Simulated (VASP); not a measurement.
**TePb: single point with PBE**

Crystal: TePb.

```
Te Pb
1.0
     0.00000    3.35015    3.35015
     3.35015    0.00000    3.35015
     3.35015    3.35015    0.00000
Te Pb
1 1
Direct
  0.50000 0.50000 0.50000
  0.00000 0.00000 0.00000
```

```json
{
 "Program": "VASP 6.6.1",
 "Task": "single point",
 "Functional": "PBE",
 "Potentials or basis": "VASP PAW PBE potentials, release 64 (Te, Pb_d)",
 "Cutoff": "500 eV",
 "k mesh": "8 × 8 × 8",
 "Occupations": "gaussian, width 0.02 eV",
 "Spin": "no spin polarisation",
 "Dipole correction": "no",
 "Further INCAR settings": "ALGO = Normal; EDIFF = 1e-06; NBANDS = 17"
}
```

| Item | Value |
| --- | --- |
| Pressure | -2.0 GPa |
| Band gap on the k mesh | 0.93 eV |

Levels at points of the mesh, in eV from the valence-band top:
| k point | band 8 | band 9 | band 10 | band 11 | band 12 | band 13 |
| --- | --- | --- | --- | --- | --- | --- |
| (0.00, 0.00, 0.00) | -0.95 | -0.95 | -0.95 | 3.95 | 3.95 | 3.95 |
| (0.50, 0.00, 0.00) | -0.56 | -0.56 | 0.00 | 0.93 | 1.52 | 1.52 |
| (0.50, 0.50, 0.00) | -3.68 | -2.20 | -2.20 | 3.75 | 5.09 | 5.09 |

It took 24 s on 1 thread of Intel(R) Xeon(R) Processor (Emerald Rapids) (shared host), peak memory 0.22 GiB.

Caveat: spin-orbit coupling is left out, which moves the levels of the heavy elements. A k mesh can miss the band edges.
